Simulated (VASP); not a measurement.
# Ga2SbAs (I-42d) in VASP: single point with PBE

Aim: the single point of Ga2SbAs with PBE.

All numbers are computed with VASP 6.6.1; they aren't measurements. Logs are shortened: lines on timing, memory, paths and dates and some standing lists are left out, and cuts for length are marked.

### 1 The cell of the first run

Symmetry: I-42d, No. 122, tetragonal system. Conventional cell: a = 5.905 Å, b = 5.905 Å, c = 11.766 Å, α = 90.00°, β = 90.00°, γ = 90.00°. Within 3.3 Å of As (site symmetry -4) lie 4 Ga at 2.47 Å. Ga (site symmetry 2) has 2 As at 2.47 Å and 2 Sb at 2.64 Å within 3.3 Å. Sb (site symmetry -4) has 4 Ga at 2.64 Å within 3.5 Å.

### 2 Single point, PBE, non-collinear spin, zero start, spin-orbit coupling

Contents of INCAR:

```
PREC = Accurate ; ENCUT = 520
EDIFF = 1E-6 ; ISMEAR = -1
SIGMA = 0.02 ; LREAL = False
LASPH = True ; NELM = 150
ALGO = Normal ; ISIF = 2
LWAVE = False ; LCHARG = False
MAGMOM = 0 0 0 0 0 0 0 0 0 0 0 0 0 0 0 0 0 0 0 0 0 0 0 0 ; LORBIT = 11
LSORBIT = True ; GGA_COMPAT = False
LORBMOM = True ; GGA = PE
NBANDS = 90 ; KPAR = 4
```

Contents of KPOINTS:

```
regular mesh
0
Gamma
  6 6 6
```

Contents of POSCAR:

```
Ga2SbAs
1.0
   -2.9523697447      2.9523697447      5.8827502483
    2.9523697447     -2.9523697447      5.8827502483
    2.9523697447      2.9523697447     -5.8827502483
As Ga Sb
2 4 2
Direct
    0.0000000000      0.0000000000      0.0000000000
    0.2500000000      0.7500000000      0.5000000000
    0.6250000000      0.6496538607      0.5246538607
    0.8996538607      0.3750000000      0.0246538607
    0.1250000000      0.1003461393      0.4753461393
    0.3503461393      0.8750000000     -0.0246538607
    0.5000000000      0.5000000000      0.0000000000
    0.7500000000      0.2500000000      0.5000000000
```

Potentials or basis: VASP PAW PBE potentials, release 64 (As, Ga_d, Sb).

Started as:

```sh
$ cat potpaw_PBE.64/As/POTCAR potpaw_PBE.64/Ga_d/POTCAR potpaw_PBE.64/Sb/POTCAR > POTCAR
$ mpirun -np 4 vasp_ncl > vasp.out
```

OUTCAR:

```text
PREC = Accurate
   ENCUT = 520
   EDIFF = 1E-6
   ISMEAR = -1
   LREAL = False
   LASPH = True
   NELM = 150
   ISIF = 2
   LORBIT = 11
   LSORBIT = True
   GGA = PE

 ion  position               nearest neighbor table
   1  0.000  0.000  0.000-   5 2.47   4 2.47   3 2.47   6 2.47
   2  0.250  0.750  0.500-   6 2.47   4 2.47   5 2.47   3 2.47
   3  0.625  0.650  0.525-   1 2.47   2 2.47   8 2.64   7 2.64
   4  0.900  0.375  0.025-   1 2.47   2 2.47   7 2.64   8 2.64
   5  0.125  0.100  0.475-   1 2.47   2 2.47   7 2.64   8 2.64
   6  0.350  0.875  0.975-   2 2.47   1 2.47   8 2.64   7 2.64
   7  0.500  0.500  0.000-   5 2.64   4 2.64   6 2.64   3 2.64
   8  0.750  0.250  0.500-   6 2.64   3 2.64   5 2.64   4 2.64

  LATTYP: Found a body centered tetragonal cell.
 ALAT       =     5.9047394894
 C/A-ratio  =     1.9925520030

  Lattice vectors:

 A1 = (  -2.9523697447,   2.9523697447,   5.8827502483)
 A2 = (   2.9523697447,  -2.9523697447,   5.8827502483)
 A3 = (   2.9523697447,   2.9523697447,  -5.8827502483)

Analysis of symmetry for initial positions (statically):
=====================================================================
 Subroutine PRICEL returns:
 Original cell was already a primitive cell.

 Routine SETGRP: Setting up the symmetry group for a
 body centered tetragonal supercell.

 Subroutine GETGRP returns: Found  8 space group operations
 (whereof  4 operations were pure point group operations)
 out of a pool of 16 trial point group operations.

The static configuration has the point symmetry S_4 .
 The point group associated with its full space group is D_2d.

Analysis of symmetry for dynamics (positions and initial velocities):
=====================================================================
 Subroutine PRICEL returns:
 Original cell was already a primitive cell.

 Routine SETGRP: Setting up the symmetry group for a
 body centered tetragonal supercell.

 Subroutine GETGRP returns: Found  8 space group operations
 (whereof  4 operations were pure point group operations)
 out of a pool of 16 trial point group operations.

The dynamic configuration has the point symmetry S_4 .
 The point group associated with its full space group is D_2d.

Analysis of structural, dynamic, and magnetic symmetry:
=====================================================================
 Subroutine PRICEL returns:
 Original cell was already a primitive cell.

 Routine SETGRP: Setting up the symmetry group for a
 body centered tetragonal supercell.

 Subroutine GETGRP returns: Found  8 space group operations
 (whereof  4 operations were pure point group operations)
 out of a pool of 16 trial point group operations.

The overall configuration has the point symmetry S_4 .
 The point group associated with its full space group is D_2d.

 Subroutine INISYM returns: Found  8 space group operations
 (whereof  4 operations are pure point group operations),
 and found     1 'primitive' translations

----------------------------------------------------------------------------------------

                                     Primitive cell

  volume of cell :     205.1077

  direct lattice vectors                    reciprocal lattice vectors
    -2.952369745  2.952369745  5.882750248     0.000000000  0.169355482  0.084994259
     2.952369745 -2.952369745  5.882750248     0.169355482  0.000000000  0.084994259
     2.952369745  2.952369745 -5.882750248     0.169355482  0.169355482  0.000000000

  length of vectors
     7.213856438  7.213856438  7.213856438     0.189486947  0.189486947  0.239504819

  position of ions in fractional coordinates (direct lattice)
     0.000000000  0.000000000  0.000000000
     0.250000000  0.750000000  0.500000000
     0.625000000  0.649653861  0.524653861
     0.899653861  0.375000000  0.024653861
     0.125000000  0.100346139  0.475346139
     0.350346139  0.875000000  0.975346139
     0.500000000  0.500000000  0.000000000
     0.750000000  0.250000000  0.500000000

  ion indices of the primitive-cell ions
   primitive index   ion index
                 1           1
                 2           2
                 3           3
                 4           4
                 5           5
                 6           6
                 7           7
                 8           8

----------------------------------------------------------------------------------------

 KPOINTS: regular mesh

Automatic generation of k-mesh.
 Grid dimensions read from file:
 generate k-points for:    6    6    6

 Generating k-lattice:

  Cartesian coordinates                     Fractional coordinates (reciprocal lattice)
     0.000000000  0.028225914  0.014165710     0.166666667  0.000000000  0.000000000
     0.028225914  0.000000000  0.014165710     0.000000000  0.166666667  0.000000000
     0.028225914  0.028225914  0.000000000     0.000000000  0.000000000  0.166666667

  Length of vectors
[... 106 lines left out ...]
 E-fermi :   4.6075     XC(G=0):  -9.3184

 val. band max:        4.6032231887   @ k =   0.0000   0.0000   0.0000
 cond. band min:       5.0537914680   @ k =   0.5000   0.5000   0.0000
 fundamental gap:      0.4505682793
 Fermi energy:         4.6074537557

 k-point     1 :       0.0000    0.0000    0.0000
  band No.  band energies     occupation
      1     -10.7922      1.00000
      2     -10.7922      1.00000
      3     -10.7660      1.00000
      4     -10.7660      1.00000
      5     -10.7529      1.00000
      6     -10.7529      1.00000
[... 2077 lines left out ...]
     83       7.4767      0.00000
     84       7.5358      0.00000

 [... further k-points ...]

 [bands above 84 left out]

------------------------ aborting loop because EDIFF is reached ----------------------------------------

  FORCE on cell =-STRESS in cart. coord.  units (eV):
  Direction    XX          YY          ZZ          XY          YZ          ZX
  --------------------------------------------------------------------------------------
  -------------------------------------------------------------------------------------
  Total        3.1571159      3.1571159      3.1288098      0.0000000     -0.0000000      0.0000000
  in kB       24.6614847     24.6614847     24.4403740      0.0000000     -0.0000000      0.0000000
  external PRESSURE =      24.5877811 kB  Pullay stress =       0.0000000 kB

 VOLUME and BASIS-vectors are now :
 -----------------------------------------------------------------------------
  energy-cutoff  :      520.00
  volume of cell :      205.11
      direct lattice vectors                 reciprocal lattice vectors
    -2.952369745  2.952369745  5.882750248     0.000000000  0.169355482  0.084994259
     2.952369745 -2.952369745  5.882750248     0.169355482  0.000000000  0.084994259
     2.952369745  2.952369745 -5.882750248     0.169355482  0.169355482  0.000000000

 POSITION                                       TOTAL-FORCE (eV/Angst)
 -----------------------------------------------------------------------------------
      0.00000      0.00000      0.00000        -0.000000      0.000000     -0.000000
      2.95237      0.00000      2.94138        -0.000000      0.000000      0.000000
      1.62176      1.47618      4.41206        -0.003248     -0.000000      0.000000
     -1.47618      1.62176      7.35344        -0.000000     -0.003248      0.000000
      1.33061      1.47618     -1.47069         0.003248      0.000000     -0.000000
      4.42855      1.33061      1.47069        -0.000000      0.003248     -0.000000
      0.00000      0.00000      5.88275        -0.000000      0.000000     -0.000000
      0.00000      2.95237      2.94138        -0.000000      0.000000     -0.000000
 -----------------------------------------------------------------------------------
    total drift:                               -0.000003     -0.000003     -0.000004

  FREE ENERGIE OF THE ION-ELECTRON SYSTEM (eV)
  ---------------------------------------------------
  free  energy   TOTEN  =       -31.2838639773 eV

  energy  without entropy=      -31.2835347610  energy(sigma->0) =      -31.28369937

 orbital moment (x)

 # of ion     p       d       tot
 ----------------------------------------
  1        -0.000  -0.000  -0.000
  2         0.000   0.000   0.000
  3        -0.000  -0.000  -0.000
  4        -0.000   0.000  -0.000
  5         0.000   0.000   0.000
  6        -0.000   0.000  -0.000
  7         0.000  -0.000   0.000
  8        -0.000   0.000  -0.000
 ----------------------------------------
           -0.000   0.000  -0.000

 orbital moment (y)

 # of ion     p       d       tot
 ----------------------------------------
  1        -0.000  -0.000  -0.000
  2        -0.000  -0.000  -0.000
  3         0.000  -0.000   0.000
  4         0.000   0.000   0.000
  5        -0.000   0.000  -0.000
  6        -0.000  -0.000  -0.000
  7        -0.000  -0.000  -0.000
  8        -0.000  -0.000  -0.000
 ----------------------------------------
           -0.000  -0.000  -0.000

 orbital moment (z)

 # of ion     p       d       tot
 ----------------------------------------
  1         0.000   0.000   0.000
  2        -0.000  -0.000  -0.000
  3        -0.000  -0.000  -0.000
  4         0.000  -0.000  -0.000
  5         0.000   0.000   0.000
  6         0.000   0.000   0.000
  7        -0.000  -0.000  -0.000
  8         0.000   0.000   0.000
 ----------------------------------------
           -0.000  -0.000  -0.000

 Spin-Orbit-Coupling matrix elements

 Ion:    1  E_soc:     -0.0246820
 l=   1
     0.0000000    -0.0041047    -0.0041067
    -0.0041047     0.0000000    -0.0041047
    -0.0041067    -0.0041047     0.0000000
 l=   2
     0.0000000    -0.0000029     0.0000000    -0.0000029    -0.0000055
    -0.0000029     0.0000000    -0.0000039    -0.0000031    -0.0000014
     0.0000000    -0.0000039     0.0000000    -0.0000039     0.0000000
    -0.0000029    -0.0000031    -0.0000039     0.0000000    -0.0000014
    -0.0000055    -0.0000014     0.0000000    -0.0000014     0.0000000
 l=   3
     0.0000000     0.0000000     0.0000000     0.0000000     0.0000000     0.0000000     0.0000000
     0.0000000     0.0000000     0.0000000     0.0000000     0.0000000     0.0000000     0.0000000
     0.0000000     0.0000000     0.0000000     0.0000000     0.0000000     0.0000000     0.0000000
     0.0000000     0.0000000     0.0000000     0.0000000     0.0000000     0.0000000     0.0000000
[... 129 lines left out ...]
 l=   2
     0.0000000    -0.0000577     0.0000000    -0.0000577    -0.0000852
    -0.0000577     0.0000000    -0.0000622    -0.0000566    -0.0000233
     0.0000000    -0.0000622     0.0000000    -0.0000622     0.0000000
    -0.0000577    -0.0000566    -0.0000622     0.0000000    -0.0000233
    -0.0000852    -0.0000233     0.0000000    -0.0000233     0.0000000
 l=   3
     0.0000000     0.0000000     0.0000000     0.0000000     0.0000000     0.0000000     0.0000000
     0.0000000     0.0000000     0.0000000     0.0000000     0.0000000     0.0000000     0.0000000
     0.0000000     0.0000000     0.0000000     0.0000000     0.0000000     0.0000000     0.0000000
     0.0000000     0.0000000     0.0000000     0.0000000     0.0000000     0.0000000     0.0000000
     0.0000000     0.0000000     0.0000000     0.0000000     0.0000000     0.0000000     0.0000000
     0.0000000     0.0000000     0.0000000     0.0000000     0.0000000     0.0000000     0.0000000
     0.0000000     0.0000000     0.0000000     0.0000000     0.0000000     0.0000000     0.0000000

 total charge

# of ion       s       p       d       tot
------------------------------------------
    1        1.216   1.563   0.031   2.810
    2        1.216   1.563   0.031   2.810
    3        0.898   0.772   9.976  11.646
    4        0.898   0.772   9.976  11.646
    5        0.898   0.772   9.976  11.646
    6        0.898   0.772   9.976  11.646
    7        1.127   1.359   0.027   2.514
    8        1.127   1.359   0.027   2.514
--------------------------------------------------
tot          8.276   8.933  40.022  57.231

 magnetization (x)

# of ion       s       p       d       tot
------------------------------------------
    1        0.000   0.000   0.000   0.000
    2       -0.000   0.000  -0.000  -0.000
    3        0.000   0.000   0.000   0.000
    4        0.000   0.000  -0.000   0.000
    5       -0.000  -0.000  -0.000  -0.000
    6        0.000   0.000  -0.000   0.000
    7        0.000   0.000   0.000   0.000
    8        0.000   0.000  -0.000   0.000
--------------------------------------------------
tot          0.000   0.000  -0.000   0.000

 magnetization (y)

# of ion       s       p       d       tot
------------------------------------------
    1        0.000   0.000   0.000   0.000
    2        0.000   0.000   0.000   0.000
    3       -0.000   0.000   0.000  -0.000
    4       -0.000  -0.000  -0.000  -0.000
    5       -0.000   0.000  -0.000  -0.000
    6        0.000   0.000   0.000   0.000
    7        0.000  -0.000   0.000  -0.000
    8        0.000  -0.000   0.000  -0.000
--------------------------------------------------
tot         -0.000  -0.000  -0.000  -0.000

 magnetization (z)

# of ion       s       p       d       tot
------------------------------------------
    1       -0.000  -0.000   0.000  -0.000
    2        0.000   0.000  -0.000   0.000
    3       -0.000   0.000   0.000  -0.000
    4        0.000   0.000  -0.000   0.000
    5        0.000   0.000   0.000   0.000
    6       -0.000  -0.000   0.000  -0.000
    7       -0.000   0.000   0.000   0.000
    8        0.000  -0.000  -0.000  -0.000
--------------------------------------------------
tot         -0.000  -0.000   0.000  -0.000
```

Run time: 10 min. Hardware: 4 MPI ranks of Intel Xeon Platinum 8488C (Sapphire Rapids), shared host; peak memory 1.6 GiB.

What came out:

| Quantity | Value |
| --- | --- |
| Free energy | -31.2839 eV |
| Pressure | 2.5 GPa |
| Largest force | 0.003 eV/Å |
| Net moment | 0.00 μB per cell |
| Valence electrons inside the program's atomic spheres | As 2.81; Ga 11.65; Sb 2.51 |

Forces on the atoms (eV/Å):
```
As   0.000  0.000  0.000
As   0.000  0.000  0.000
Ga  -0.003  0.000  0.000
Ga   0.000 -0.003  0.000
Ga   0.003  0.000  0.000
Ga   0.000  0.003  0.000
Sb   0.000  0.000  0.000
Sb   0.000  0.000  0.000
```

Moments on the atoms (μB; x, y, z):
```
As  0.00 0.00 0.00
As  0.00 0.00 0.00
Ga  0.00 0.00 0.00
Ga  0.00 0.00 0.00
Ga  0.00 0.00 0.00
Ga  0.00 0.00 0.00
Sb  0.00 0.00 0.00
Sb  0.00 0.00 0.00
```
